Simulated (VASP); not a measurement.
# NbAs (I4_1md) in VASP: single point with PBE

Aim: the single point of NbAs with PBE.

Everything below comes from runs of VASP 6.6.1. Logs are shortened: lines on timing, memory, paths and dates and some standing lists are left out, and cuts for length are marked.

### 1 The cell of the first run

The structure is tetragonal, space group I4_1md (No. 109). Conventional cell: a = 3.452 Å, b = 3.452 Å, c = 11.680 Å, α = 90.00°, β = 90.00°, γ = 90.00°. Nb (site symmetry 2mm) has 6 As at 2.60 to 2.63 Å and 8 Nb at 3.39 to 3.45 Å within 3.5 Å. As (site symmetry 2mm) has 6 Nb at 2.60 to 2.63 Å and 8 As at 3.39 to 3.45 Å within 3.5 Å.

### 2 Single point, PBE

Contents of INCAR:

```
SYSTEM = NbAs
ALGO     = Normal         ! electronic algorithm
EDIFF    = 1E-6           ! SCF threshold, eV
ENCUT    = 500            ! plane-wave cutoff, eV
GGA      = PE             ! functional
GGA_COMPAT= .False.      
ISIF     = 2              ! what is computed and relaxed
ISMEAR   = 0              ! smearing method
ISYM     = 0            
LASPH    = .True.         ! aspherical terms in the spheres
LCHARG   = .True.         ! write CHGCAR
LELF     = .True.         ! ELF
LREAL    = .False.        ! projectors in reciprocal space
LVHAR    = .True.       
LWAVE    = .False.        ! write WAVECAR
NBANDS   = 26             ! bands
NELM     = 120            ! most SCF steps
PREC     = Accurate       ! precision mode
SIGMA    = 0.1            ! smearing width, eV
```

Contents of KPOINTS:

```
k-points
0
Gamma
  6 7 2
  0 0 0
```

Contents of POSCAR:

```
NbAs
1.0
   -1.7258500000      1.7258500000      5.8400000000
    1.7258500000     -1.7258500000      5.8400000000
    1.7258500000      1.7258500000     -5.8400000000
Nb As
2 2
Direct
    0.7500000000      0.7500000000      0.0000000000
    0.5000000000      0.0000000000      0.5000000000
    0.1660000000      0.1660000000      0.0000000000
    0.9160000000      0.4160000000      0.5000000000
```

Potentials or basis: VASP PAW PBE potentials, release 64 (Nb_sv, As).

Started as:

```console
$ cat potpaw_PBE.64/Nb_sv/POTCAR potpaw_PBE.64/As/POTCAR > POTCAR
$ mpirun -np 1 vasp_std > vasp.out
```

OUTCAR:

```text
SYSTEM = NbAs
   EDIFF = 1E-6
   ENCUT = 500
   GGA = PE
   ISIF = 2
   ISMEAR = 0
   ISYM = 0
   LASPH = .True.
   LREAL = .False.
   NELM = 120
   PREC = Accurate

 ion  position               nearest neighbor table
   1  0.750  0.750  0.000-   4 2.60   4 2.60   3 2.63   3 2.63   3 2.63   3 2.63
   2  0.500  0.000  0.500-   3 2.60   3 2.60   4 2.63   4 2.63   4 2.63   4 2.63
   3  0.166  0.166  0.000-   2 2.60   2 2.60   1 2.63   1 2.63   1 2.63   1 2.63
   4  0.916  0.416  0.500-   1 2.60   1 2.60   2 2.63   2 2.63   2 2.63   2 2.63

IMPORTANT INFORMATION: All symmetrisations will be switched off!
NOSYMM: (Re-)initialisation of all symmetry stuff for point group C_1.

----------------------------------------------------------------------------------------

                                     Primitive cell

  volume of cell :      69.5791

  direct lattice vectors                    reciprocal lattice vectors
    -1.725850000  1.725850000  5.840000000     0.000000000  0.289712316  0.085616438
     1.725850000 -1.725850000  5.840000000     0.289712316  0.000000000  0.085616438
     1.725850000  1.725850000 -5.840000000     0.289712316  0.289712316  0.000000000

  length of vectors
     6.329511549  6.329511549  6.329511549     0.302098329  0.302098329  0.409715086

  position of ions in fractional coordinates (direct lattice)
     0.750000000  0.750000000  0.000000000
     0.500000000  0.000000000  0.500000000
     0.166000000  0.166000000  0.000000000
     0.916000000  0.416000000  0.500000000

  ion indices of the primitive-cell ions
   primitive index   ion index
                 1           1
                 2           2
                 3           3
                 4           4

----------------------------------------------------------------------------------------

 KPOINTS: k-points

Automatic generation of k-mesh.
 Grid dimensions read from file:
 generate k-points for:    6    7    2

 Generating k-lattice:

  Cartesian coordinates                     Fractional coordinates (reciprocal lattice)
     0.000000000  0.048285386  0.014269406     0.166666667 -0.000000000  0.000000000
     0.041387474  0.000000000  0.012230920     0.000000000  0.142857143  0.000000000
     0.144856158  0.144856158  0.000000000     0.000000000  0.000000000  0.500000000

  Length of vectors
     0.050349721  0.043156904  0.204857543

[... 74 lines left out ...]
   NELM   =    120;   NELMIN=  2; NELMDL= -5     # of ELM steps
   EDIFF  = 0.1E-05   stopping-criterion for ELM
   LREAL  =      F    real-space projection
   EDIFFG = 0.1E-04   stopping-criterion for IOM
   NSW    =      0    number of steps for IOM
   IBRION =     -1    ionic relax: 0-MD 1-quasi-New 2-CG
   NFREE  =      0    steps in history (QN), initial steepest desc. (CG)
   ISIF   =      2    stress and relaxation
   ISYM   =      0    0-nonsym 1-usesym 2-fastsym
   POTIM  = 0.5000    time-step for ionic-motion
   TEBEG  =    0.0;   TEEND  =   0.0 temperature during run
   PSTRESS=    0.0 pullay stress
   NELECT =      36.0000    total number of electrons
   NUPDOWN=      -1.0000    fix difference up-down
   EMIN   =  10.00;   EMAX   =-10.00  energy-range for DOS
   EFERMI =   0.00;   METHOD = LEGACY
   ISMEAR =     0;   SIGMA  =   0.10  broadening in eV -4-tet -1-fermi 0-gaus
   EFERMI_NEDOS =   21; number of points for ismear=-14 and -15
   IALGO  =     38    algorithm
   IMIX   =      4    mixing-type and parameters
     AMIX     =   0.40;   BMIX     =  1.00
     AMIX_MAG =   1.60;   BMIX_MAG =  1.00
  volume/ion in A,a.u.               =      17.39       117.39
  Fermi-wavevector in a.u.,A,eV,Ry     =   1.314264  2.483599 23.501213  1.727290
  Thomas-Fermi vector in A             =   2.444529
   LORBIT       =      0    0 simple, 1 ext, 2 COOP (PROOUT), +10 PAW based schemes
   GGA     = PE    functional components
   LHFCALC =     F    Hartree Fock is set to
   AEXX    =    0.0000 exact exchange contribution
   IVDW    =     0    specifies the selected vdW correction
   LEPSILON=     F    determine dielectric tensor
   LRPA    =     F    only Hartree local field effects (RPA)
 non-spin polarized calculation
 Gauss-broadening in eV      SIGMA  =   0.10
  energy-cutoff  :      500.00
  volume of cell :       69.58
 maximum number of plane-waves:      1785
 NGX is ok and might be reduce to    48

 number of electron      35.9999999 magnetization

 Free energy of the ion-electron system (eV)
  ---------------------------------------------------
  ext. energy  EPLUGINS =         0.00000000
  ---------------------------------------------------
  free energy    TOTEN  =       -32.48476654 eV

  energy without entropy =      -32.47874934  energy(sigma->0) =      -32.48175794

 E-fermi :   9.6541     XC(G=0): -11.8491

 val. band max:        9.6387180453   @ k =   0.5000   0.2857   0.5000
 cond. band min:       9.6899441480   @ k =   0.5000  -0.0000   0.0000
 fundamental gap:      0.0512261027
 Fermi energy:         9.6540615352

 k-point     1 :       0.0000    0.0000    0.0000
  band No.  band energies     occupation
      1     -45.4920      2.00000
      2     -45.4632      2.00000
      3     -21.7075      2.00000
      4     -21.6080      2.00000
      5     -21.6019      2.00000
      6     -21.4461      2.00000
[... 685 lines left out ...]
     25      14.6530      0.00000
     26      15.1240      0.00000

 [... further k-points ...]

------------------------ aborting loop because EDIFF is reached ----------------------------------------

  FORCE on cell =-STRESS in cart. coord.  units (eV):
  Direction    XX          YY          ZZ          XY          YZ          ZX
  --------------------------------------------------------------------------------------
  -------------------------------------------------------------------------------------
  Total        1.3147505      1.1783270      1.9574986      0.0126751     -0.0563986     -0.0696450
  in kB       30.2743616     27.1329787     45.0747268      0.2918649     -1.2986742     -1.6036946
  external PRESSURE =      34.1606890 kB  Pullay stress =       0.0000000 kB

 VOLUME and BASIS-vectors are now :
 -----------------------------------------------------------------------------
  energy-cutoff  :      500.00
  volume of cell :       69.58
      direct lattice vectors                 reciprocal lattice vectors
    -1.725850000  1.725850000  5.840000000     0.000000000  0.289712316  0.085616438
     1.725850000 -1.725850000  5.840000000     0.289712316  0.000000000  0.085616438
     1.725850000  1.725850000 -5.840000000     0.289712316  0.289712316  0.000000000

 POSITION                                       TOTAL-FORCE (eV/Angst)
 -----------------------------------------------------------------------------------
      0.00000      0.00000      8.76000        -0.033780      0.028855     -0.284504
      0.00000      1.72585      0.00000         0.033508     -0.041538     -0.344612
      0.00000      0.00000      1.93888         0.002691      0.012631      0.318639
      0.00000      1.72585      4.85888        -0.002419      0.000052      0.310478
 -----------------------------------------------------------------------------------
    total drift:                                0.000001      0.000002     -0.000082

  FREE ENERGIE OF THE ION-ELECTRON SYSTEM (eV)
  ---------------------------------------------------
  free  energy   TOTEN  =       -32.4847665399 eV

  energy  without entropy=      -32.4787493380  energy(sigma->0) =      -32.48175794
```

It took 4.7 min on 1 thread of Intel Xeon 8481C, shared host; peak memory 0.34 GiB.

Results:

```
Free energy            : -32.4848 eV
Pressure               : 3.4 GPa
Largest force          : 0.349 eV/Å
Band gap on the k mesh : 0.05 eV (least direct gap 0.10 eV)
```

Forces in eV/Å, atoms in the order of the input:
```
Nb  -0.034  0.029 -0.285
Nb   0.034 -0.042 -0.345
As   0.003  0.013  0.319
As  -0.002  0.000  0.310
```

Stress tensor (GPa, compression positive):
```
 3.03  0.03 -0.16
 0.03  2.71 -0.13
-0.16 -0.13  4.51
```

Levels at points of the mesh, in eV from the valence-band top:
```
           k point  band 15  band 16  band 17  band 18  band 19  band 20  band 21  band 22
(0.00, 0.00, 0.00)    -2.03    -1.67    -1.38    -1.38     0.72     1.30     2.41     3.02
(0.50, 0.00, 0.00)    -2.19    -1.88    -1.41    -0.05     0.05     1.16     2.13     2.29
(0.00, 0.00, 0.50)    -2.80    -2.80    -0.59    -0.59     2.41     2.41     2.70     2.70
(0.50, 0.00, 0.50)    -2.20    -1.88    -1.41    -0.05     0.05     1.16     2.13     2.29
```

Caveat: the k points lie up to 0.52 Å⁻¹ apart.
